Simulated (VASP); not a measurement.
**Ag: single point with PBE**

The system is Ag, a slab with vacuum.

```
CELL_PARAMETERS angstrom
8.80348 0.00000 0.00000
0.00000 8.80348 0.00000
0.00000 0.00000 16.15000
ATOMIC_POSITIONS crystal
Ag 0.00000 0.00000 0.37152
Ag 0.33333 0.00000 0.37152
Ag 0.66667 0.00000 0.37152
Ag 0.00000 0.33333 0.37152
Ag 0.33333 0.33333 0.37152
Ag 0.66667 0.33333 0.37152
Ag 0.00000 0.66667 0.37152
Ag 0.33333 0.66667 0.37152
Ag 0.66667 0.66667 0.37152
Ag 0.17437 0.17437 0.49940
Ag 0.50349 0.16897 0.49795
Ag 0.84127 0.16494 0.49588
Ag 0.16897 0.50349 0.49795
Ag 0.49627 0.49627 0.49845
Ag 0.83300 0.50052 0.49612
Ag 0.16494 0.84127 0.49588
Ag 0.50052 0.83300 0.49612
Ag 0.83320 0.83320 0.49702
Ag 0.00774 0.00774 0.62553
Ag 0.34836 0.00443 0.62273
Ag 0.67504 0.99247 0.62217
Ag 0.00443 0.34836 0.62273
Ag 0.39463 0.39463 0.65743
Ag 0.68690 0.32047 0.62305
Ag 0.99247 0.67504 0.62217
Ag 0.32047 0.68690 0.62305
Ag 0.65562 0.65562 0.62345
Ag 0.19661 0.19661 0.72514
```

```
Program                : VASP 6.6.1
Task                   : single point
Functional             : PBE
Potentials or basis    : VASP PAW PBE potentials, release 64 (Ag)
Cutoff                 : 520 eV
k mesh                 : 3 × 3 × 1
Occupations            : gaussian, width 0.1 eV
Spin                   : no spin polarisation
Dipole correction      : no
Further INCAR settings : LREAL = Auto; ALGO = Normal; EDIFF = 1e-06; NBANDS = 174
```

| Item | Value |
| --- | --- |
| Largest force | 0.484 eV/Å |
| Band gap on the k mesh | zero (bands 154 and 155 overlap by 1.01 eV) |

Forces on the atoms (eV/Å):
```
Ag   0.024  0.024 -0.057
Ag   0.048  0.052  0.042
Ag   0.012  0.011 -0.014
Ag   0.052  0.048  0.042
Ag   0.019  0.019  0.068
Ag   0.025 -0.003  0.023
Ag   0.011  0.012 -0.014
Ag  -0.003  0.025  0.023
Ag  -0.019 -0.019  0.032
Ag  -0.007 -0.007 -0.020
Ag   0.002  0.022  0.014
Ag   0.011  0.001  0.006
Ag   0.022  0.002  0.014
Ag   0.025  0.025 -0.029
Ag   0.028 -0.007  0.007
Ag   0.001  0.011  0.006
Ag  -0.007  0.028  0.007
Ag  -0.003 -0.003  0.000
Ag  -0.018 -0.018 -0.005
Ag  -0.018  0.067  0.013
Ag  -0.009  0.011 -0.003
Ag   0.067 -0.018  0.013
Ag  -0.219 -0.219 -0.372
Ag   0.051  0.024  0.012
Ag   0.011 -0.009 -0.003
Ag   0.024  0.051  0.012
Ag   0.003  0.003 -0.025
Ag  -0.133 -0.133  0.207
```

Levels at points of the mesh, in eV from the Fermi level:
```csv
k point,band 151,band 152,band 153,band 154,band 155,band 156,band 157,band 158
"(0.00, 0.00, 0.00)",-1.19,-1.12,-1.10,-1.09,-0.82,0.52,0.82,0.85
```

Wall time 36 min on 1 thread of Intel(R) Xeon(R) Platinum 8259CL CPU @ 2.50GHz (Skylake/Cascade Lake), with other jobs on the host, peak memory 1.3 GiB.

Caveat: there is no dipole correction, which matters where the two faces differ.
